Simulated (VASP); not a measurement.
# Ba (Fm-3m) in VASP: further runs, part 2 of 2

VASP 6.6.1. The steps go on from the part before.

### 3 Relaxation of cell and atoms, PBEsol

Input file INCAR:

```
SYSTEM = Ba
ALGO     = Normal         ! electronic algorithm
EDIFF    = 1E-6           ! SCF threshold, eV
EDIFFG   = -0.02          ! ionic threshold
ENCUT    = 600            ! plane-wave cutoff, eV
GGA      = PS             ! functional
IBRION   = 2              ! ionic algorithm
ISIF     = 3              ! what is computed and relaxed
ISMEAR   = -1             ! smearing method
LASPH    = .TRUE.         ! aspherical terms in the spheres
LCHARG   = .FALSE.        ! write CHGCAR
LREAL    = .FALSE.        ! projectors in reciprocal space
LWAVE    = .FALSE.        ! write WAVECAR
NELM     = 60             ! most SCF steps
NSW      = 80             ! ionic steps
PREC     = Accurate       ! precision mode
SIGMA    = 0.05           ! smearing width, eV
```

Input file KPOINTS:

```
k-points
0
G
  7 7 7
  0 0 0
```

Input file POSCAR:

```
Ba
1.0
    0.0000000000      3.2326650028      3.2326650028
    3.2326650028      0.0000000000      3.2326650028
    3.2326650028      3.2326650028      0.0000000000
Ba
1
Direct
    0.0000000000      0.0000000000      0.0000000000
```

Potentials or basis: VASP PAW PBE potentials, release 64 (Ba_sv).

Started as:

```
$ cat potpaw_PBE.64/Ba_sv/POTCAR > POTCAR
$ mpirun -np 1 vasp_std > vasp.out
```

OUTCAR:

```text
SYSTEM = Ba
   EDIFF = 1E-6
   EDIFFG = -0.02
   ENCUT = 600
   GGA = PS
   IBRION = 2
   ISIF = 3
   ISMEAR = -1
   LASPH = .TRUE.
   LREAL = .FALSE.
   NELM = 60
   NSW = 80
   PREC = Accurate

 ion  position               nearest neighbor table
   1  0.000  0.000  0.000-

  LATTYP: Found a face centered cubic cell.
 ALAT       =     6.4653300056

  Lattice vectors:

 A1 = (   0.0000000000,   3.2326650028,   3.2326650028)
 A2 = (   3.2326650028,   0.0000000000,   3.2326650028)
 A3 = (   3.2326650028,   3.2326650028,   0.0000000000)

Analysis of symmetry for initial positions (statically):
=====================================================================
 Subroutine PRICEL returns:
 Original cell was already a primitive cell.

 Routine SETGRP: Setting up the symmetry group for a
 face centered cubic supercell.

 Subroutine GETGRP returns: Found 48 space group operations
 (whereof 48 operations were pure point group operations)
 out of a pool of 48 trial point group operations.

The static configuration has the point symmetry O_h .

Analysis of symmetry for dynamics (positions and initial velocities):
=====================================================================
 Subroutine PRICEL returns:
 Original cell was already a primitive cell.

 Routine SETGRP: Setting up the symmetry group for a
 face centered cubic supercell.

 Subroutine GETGRP returns: Found 48 space group operations
 (whereof 48 operations were pure point group operations)
 out of a pool of 48 trial point group operations.

The dynamic configuration has the point symmetry O_h .

 Subroutine INISYM returns: Found 48 space group operations
 (whereof 48 operations are pure point group operations),
 and found     1 'primitive' translations

----------------------------------------------------------------------------------------

                                     Primitive cell

  volume of cell :      67.5635

  direct lattice vectors                    reciprocal lattice vectors
     0.000000000  3.232665003  3.232665003    -0.154671146  0.154671146  0.154671146
     3.232665003  0.000000000  3.232665003     0.154671146 -0.154671146  0.154671146
     3.232665003  3.232665003  0.000000000     0.154671146  0.154671146 -0.154671146

  length of vectors
     4.571678690  4.571678690  4.571678690     0.267898283  0.267898283  0.267898283

  position of ions in fractional coordinates (direct lattice)
     0.000000000  0.000000000  0.000000000

  ion indices of the primitive-cell ions
   primitive index   ion index
                 1           1

----------------------------------------------------------------------------------------

 KPOINTS: k-points

Automatic generation of k-mesh.
 Grid dimensions read from file:
 generate k-points for:    7    7    7

 Generating k-lattice:

  Cartesian coordinates                     Fractional coordinates (reciprocal lattice)
    -0.022095878  0.022095878  0.022095878     0.142857143  0.000000000  0.000000000
     0.022095878 -0.022095878  0.022095878     0.000000000  0.142857143  0.000000000
     0.022095878  0.022095878 -0.022095878     0.000000000  0.000000000  0.142857143

  Length of vectors
     0.038271183  0.038271183  0.038271183

  Shift w.r.t. Gamma in fractional coordinates (k-lattice)
     0.000000000  0.000000000  0.000000000

 Subroutine IBZKPT returns following result:
 ===========================================

 Found     20 irreducible k-points:

 Following reciprocal coordinates:
            Coordinates               Weight
  0.000000  0.000000  0.000000      1.000000
  0.142857  0.000000  0.000000      8.000000
  0.285714  0.000000  0.000000      8.000000
  0.428571  0.000000  0.000000      8.000000
  0.142857  0.142857  0.000000      6.000000
  0.285714  0.142857  0.000000     24.000000
[... 12 lines left out ...]
 -0.428571  0.428571  0.142857     24.000000
 -0.285714  0.428571  0.142857     24.000000
   k-points           NKPTS =     20   k-points in BZ     NKDIM =     20   number of bands    NBANDS=      9
   number of dos      NEDOS =    301   number of ions     NIONS =      1
   total plane-waves  NPLWV =  64000
   dimension x,y,z NGX =    40 NGY =   40 NGZ =   40
   dimension x,y,z NGXF=    80 NGYF=   80 NGZF=   80
   ions per type =               1
   NGX,Y,Z   is equivalent  to a cutoff of  14.55, 14.55, 14.55 a.u.
   NGXF,Y,Z  is equivalent  to a cutoff of  29.09, 29.09, 29.09 a.u.
 SYSTEM =  Ba
   PREC   = accura    normal or accurate (medium, high low for compatibility)
   ISTART =      0    job   : 0-new  1-cont  2-samecut
   ICHARG =      2    charge: 1-file 2-atom 10-const
   ISPIN  =      1    spin polarized calculation?
   LNONCOLLINEAR =      F non collinear calculations
   LSORBIT =      F    spin-orbit coupling
   LASPH  =      T    aspherical Exc in radial PAW
   ENCUT  =  600.0 eV  44.10 Ry    6.64 a.u.   9.13  9.13  9.13*2*pi/ulx,y,z
   NELM   =     60;   NELMIN=  2; NELMDL= -5     # of ELM steps
   EDIFF  = 0.1E-05   stopping-criterion for ELM
   LREAL  =      F    real-space projection
   EDIFFG = -.2E-01   stopping-criterion for IOM
   NSW    =     80    number of steps for IOM
   IBRION =      2    ionic relax: 0-MD 1-quasi-New 2-CG
   NFREE  =      1    steps in history (QN), initial steepest desc. (CG)
   ISIF   =      3    stress and relaxation
   ISYM   =      2    0-nonsym 1-usesym 2-fastsym
   POTIM  = 0.5000    time-step for ionic-motion
   TEBEG  =    0.0;   TEEND  =   0.0 temperature during run
   PSTRESS=    0.0 pullay stress
   NELECT =      10.0000    total number of electrons
   NUPDOWN=      -1.0000    fix difference up-down
   EMIN   =  10.00;   EMAX   =-10.00  energy-range for DOS
   EFERMI =   0.00;   METHOD = LEGACY
   ISMEAR =    -1;   SIGMA  =   0.05  broadening in eV -4-tet -1-fermi 0-gaus
   EFERMI_NEDOS =   21; number of points for ismear=-14 and -15
   IALGO  =     38    algorithm
   IMIX   =      4    mixing-type and parameters
     AMIX     =   0.40;   BMIX     =  1.00
     AMIX_MAG =   1.60;   BMIX_MAG =  1.00
  volume/ion in A,a.u.               =      67.56       455.94
  Fermi-wavevector in a.u.,A,eV,Ry     =   0.865973  1.636451 10.203124  0.749908
  Thomas-Fermi vector in A             =   1.984294
   LORBIT       =      0    0 simple, 1 ext, 2 COOP (PROOUT), +10 PAW based schemes
   GGA     = PS    functional components
   LHFCALC =     F    Hartree Fock is set to
   AEXX    =    0.0000 exact exchange contribution
   IVDW    =     0    specifies the selected vdW correction
   LEPSILON=     F    determine dielectric tensor
   LRPA    =     F    only Hartree local field effects (RPA)
 conjugate gradient relaxation of ions
 non-spin polarized calculation
  energy-cutoff  :      600.00
  volume of cell :       67.56
 maximum number of plane-waves:      2269
 NGX is ok and might be reduce to    40

--------------------------------------- Ionic step        1  -------------------------------------------

 number of electron      10.0000000 magnetization

 number of electron       9.9999999 magnetization

 Free energy of the ion-electron system (eV)
  ---------------------------------------------------
  ext. energy  EPLUGINS =         0.00000000
  ---------------------------------------------------
  free energy    TOTEN  =        -2.11156673 eV

  energy without entropy =       -2.09980138  energy(sigma->0) =       -2.10568406

------------------------ aborting loop because EDIFF is reached ----------------------------------------

  FORCE on cell =-STRESS in cart. coord.  units (eV):
  Direction    XX          YY          ZZ          XY          YZ          ZX
  --------------------------------------------------------------------------------------
  -------------------------------------------------------------------------------------
  Total       -0.3874361     -0.3874361     -0.3874361     -0.0000000      0.0000000     -0.0000000
  in kB       -9.1875268     -9.1875268     -9.1875268     -0.0000000      0.0000000     -0.0000000
  external PRESSURE =      -9.1875268 kB  Pullay stress =       0.0000000 kB
[... 92 lines left out ...]
  energy  without entropy=       -2.1212589748  energy(sigma->0) =       -2.12784222

--------------------------------------- Ionic step        4  -------------------------------------------

 number of electron       9.9999999 magnetization

 Free energy of the ion-electron system (eV)
  ---------------------------------------------------
  ext. energy  EPLUGINS =         0.00000000
  ---------------------------------------------------
  free energy    TOTEN  =        -2.13456740 eV

  energy without entropy =       -2.12103622  energy(sigma->0) =       -2.12780181

 E-fermi :   1.6893     XC(G=0):  -7.6673

 val. band max:        1.6713049402   @ k =  -0.2857   0.4286   0.1429
 cond. band min:       1.8901245740   @ k =  -0.4286   0.4286   0.1429
 fundamental gap:      0.2188196338
 Fermi energy:         1.6893152239

 k-point     1 :       0.0000    0.0000    0.0000
  band No.  band energies     occupation
      1     -27.0572      2.00000
      2     -11.9633      2.00000
      3     -11.9633      2.00000
      4     -11.9633      2.00000
      5      -1.0977      2.00000
      6       3.5450      0.00000
      7       3.5450      0.00000
      8       3.5450      0.00000
      9       5.2140      0.00000
[... 254 lines left out ...]
  FREE ENERGIE OF THE ION-ELECTRON SYSTEM (eV)
  ---------------------------------------------------
  free  energy   TOTEN  =        -2.1345674023 eV

  energy  without entropy=       -2.1210362201  energy(sigma->0) =       -2.12780181

 reached required accuracy - stopping structural energy minimisation
```

It took 35 s on 1 thread of Intel Xeon 6975P-C (Granite Rapids), shared host; peak memory 0.24 GiB.

Results:

```yaml
Free_energy: -2.1346 eV
Relaxed_volume: 59.98 Å³/atom
Relaxed_cell: a = 4.394 Å, b = 4.394 Å, c = 4.394 Å, α = 60.00°, β = 60.00°, γ = 60.00°
Space_group_after_relaxing_to_0.1_Å: Fm-3m (No. 225)
Energy_gained_by_relaxing: 23.0 meV/atom
Ionic_steps: 4
Pressure_after_relaxing: 0.0 GPa
Band_gap_on_the_k_mesh: zero (bands 5 and 6 overlap by 0.11 eV)
```

The path:
```tsv
step	energy change (eV)	largest force (eV/Å)	pressure (GPa)	volume (Å³)
1	0.0000	0.0000	-0.92	67.56
2	-0.0168	0.0000	-0.51	63.85
3	-0.0229	0.0000	-0.09	60.60
4	-0.0230	0.0000	0.01	59.98
```

Final structure:
```yaml
crystal:
  lattice:
    - [0.00000, 3.10695, 3.10695]
    - [3.10695, 0.00000, 3.10695]
    - [3.10695, 3.10695, 0.00000]
  atoms:
    - { symbol: Ba, position: [0.00000, 0.00000, 0.00000] }
```

Caveat: the PAW data sets were made with another functional, which shifts forces and pressure a little; spin-orbit coupling is left out, which moves the levels of the heavy elements.

The gap in the log of VASP goes by the Fermi energy; the results here count the filled bands.